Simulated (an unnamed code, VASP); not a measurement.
One calculation of Be, two programs

```xyz
4
Lattice="2.3337 0.0000 0.0000 -1.1669 2.0211 0.0000 0.0000 0.0000 7.4356" Properties=species:S:1:pos:R:3 pbc="T T T"
Be    0.0000    0.0000    7.4356
Be    0.0000    0.0000    3.7178
Be    0.0000    1.3474    1.8589
Be    1.1669    0.6737    5.5767
```

Alike in both runs: task single point; functional PBEsol; k mesh 18 × 18 × 5; occupations fermi-dirac, width 0.1 eV; no spin polarisation.

```csv
,VASP,unnamed code
version,VASP 6.6.1,unnamed code
potentials or method,"VASP PAW PBE potentials, release 64 (Be)","plane waves (420 eV) with PAW, scalar-relativistic"
plane-wave cutoff (eV),520,420
valence electrons in the cell,8,8
```

|  | VASP | unnamed code | unnamed code less VASP |
| --- | --- | --- | --- |
| pressure (GPa) | -11.3 | -11.6 | -0.27 |
| traceless stress, the component that is largest in VASP (GPa) | -0.32 | -0.35 | -0.029 |

VASP's potentials were made for PBE, not for PBEsol, and the unnamed code warns of the same on its side.

How long it took:

|  | VASP | unnamed code |
| --- | --- | --- |
| wall time | not given | 1.9 s |
| run on | 1 core | 2 threads |
| processor | Intel Xeon Platinum 8488C (Sapphire Rapids) | Intel Xeon Platinum 8259CL (Skylake/Cascade Lake) |
| launch command | `mpirun -np 1 vasp_std > vasp.out` | not recorded |

Each time is that of a single run on a shared host, so it is rough. A time includes anything else that the run computed. The unnamed code was a development build.
